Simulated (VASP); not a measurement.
Here is a VASP 6.6.1 calculation.

The input INCAR:

```
PREC = Accurate
ENCUT = 520
EDIFF = 1E-7
ISMEAR = 0
SIGMA = 0.01
LREAL = Auto
LASPH = True
NELM = 150
ALGO = Normal
ISIF = 2
LWAVE = False
LCHARG = False
ISPIN = 2
MAGMOM = 0 0 0 0 0 0 0 0 0 0 0 0 0 0 0 0 0 0 0 0 0 0 0 0 0 0 0 0 0 0 0 0 0 0 0 0 0 0 0.333 0 0 0.333 0 0.333 0 0 0 0 0 0 0 0 0 0 0 0 0 0 0 0 0 0 0.333 0 0 0.333 0 0.333 0 0 0
LORBIT = 11
LMAXMIX = 4
GGA = PE
NBANDS = 350
LUSENCCL = False
```

The input KPOINTS:

```
Automatic mesh
0
Gamma
  1 1 1
```

POSCAR

```
W23S48
1.0
    6.3754948460      7.3617873312     -7.4744429926
    6.3754948460     -7.3617873312      7.4744429926
   -6.3754948460     -9.2022341639     -7.4744429926
W S
23 48
Direct
    1.0023924738      0.6683587808      0.6638434434
    0.3750429040      0.2130905459      0.8360653983
    0.2454846626      0.9114509696      0.6638434434
    0.6239861418      0.4588094609      0.8327956027
    0.1239427497      0.6232150694      0.4971578191
    0.4979269053      0.1667183410      0.6666324865
    0.9990527591      0.3325480135      0.3314504387
    0.8729748524      0.7110224944      0.8360653983
    0.3749153056      0.8749978692      0.4979944802
    0.7499141455      0.4187055811      0.6666324865
    0.2489024252      0.5823976796      0.3314504387
    0.6239199914      0.1258567616      0.4997767530
    0.1239927076      0.2904008348      0.1643935424
    0.9951016998     -0.0054149970      0.9974309061
    0.4994670220      0.8341245060      0.3325922848
    0.8729966110      0.3730791746      0.4979944802
    0.3746964734      0.5435964586      0.1668962861
    0.7484677788      0.0831252628      0.3325922848
    0.2528459030      0.2523292062      0.9974309061
    0.6240153517      0.7924651183      0.1664804700
    0.5003382908      0.5024690650      1.0001101205
    0.8732998275      0.0421998127      0.1668962861
    0.7476410555      0.7497718297      1.0001101205
    0.5187944093      0.0263764362      0.2951708455
    0.3942765712      0.7351735452      0.1282962028
    0.7686943923      0.2745260182      0.2935946590
    0.6431226576      0.9840196316      0.1282962028
    0.0187556680      0.5242507532      0.2930064212
    0.5183833063      0.6934523908      0.9618356971
    0.8941153912      0.2334364975      0.1268866177
    0.3955373305      0.4039479633      0.7954734901
    0.2690686408      0.7749002667      0.2935946590
    0.7672513702      0.9419213015      0.9629883619
    0.1434501202      0.4827712264      0.1268866177
    0.6415255268      0.6499361596      0.7954734901
    0.0202635974      0.1893200405      0.9595836379
    0.5189811470      0.3594237789      0.6284049259
    0.3936808683      0.0677515828      0.4618969294
    0.8876676129      0.8973343153      0.7964053587
    0.2710670605      0.4457369917      0.9629883619
    0.7731692375      0.6131424360      0.6304058333
    0.1490710434      0.1587377458      0.7964053587
    0.6441453466      0.3182160611      0.4618969294
    0.0189039703      0.8542939932      0.6231979635
    0.8936748471      0.5641735693      0.4591886275
    0.2672633973      0.1072365958      0.6304058333
    0.1450150582      0.8155137804      0.4591886275
    0.7291428117      0.0030585050      0.4822013167
    0.6049035918      0.7118034069      0.3155737440
    0.9789271698      0.2511997605      0.4804808107
    0.8537703371      0.9606701522      0.3155737440
    0.2292149055      0.5009010103      0.4801159158
    0.7296070510      0.6699528879      0.1495599389
    0.1045896885      0.2100758837      0.3139924647
    0.6064779062      0.3805343770      0.9829897456
    0.4792810502      0.7515536409      0.4804808107
    0.9769864784      0.9186234678      0.1493429611
    0.3539165810      0.4594027762      0.3139924647
    0.8524553686      0.6265118394      0.9829897456
    0.2277411986      0.1662413080      0.1439825067
    0.7289366248      0.3360349763      0.8149716012
    0.6037605500      0.0444358356      0.6486139615
    0.0988054089      0.8737071276      0.9842019301
    0.4807194933      0.4223564827      0.1493429611
    0.9806212636      0.5899954209      0.8148100782
    0.3604948025      0.1353965212      0.9842019301
    0.8541781259      0.2948534114      0.6486139615
    0.2290986441      0.8307734677      0.8098721118
    0.1029425800      0.5409405368      0.6451738094
    0.4748146573      0.0841888145      0.8148100782
    0.3542332726      0.7922312294      0.6451738094
```

Potentials or basis: VASP PAW PBE potentials, release 64 (W_sv, S).

Run with:

```bash
$ cat potpaw_PBE.64/W_sv/POTCAR potpaw_PBE.64/S/POTCAR > POTCAR
$ mpirun -np 1 vasp_gam > vasp.out
```

Question: Estimate the largest force.

Answer: 0.019 eV/Å.

Question: What does it give for the net moment?

Answer: 0.00 μB per cell.

Stress tensor (GPa, compression positive):
```
 0.44  0.00  0.00
 0.00  0.49  0.01
 0.00  0.01 -0.07
```

Caveat: the k points lie up to 0.62 Å⁻¹ apart; the cell differs from its parent crystal (atoms taken out, then relaxed in part).

The PBE single point behind this (71 atoms in its input) took 7 min of wall time on one NVIDIA H100 GPU, with one MPI rank of AMD EPYC 7R13 (Zen 3). The host and GPU were shared with other jobs, which can slow a run.
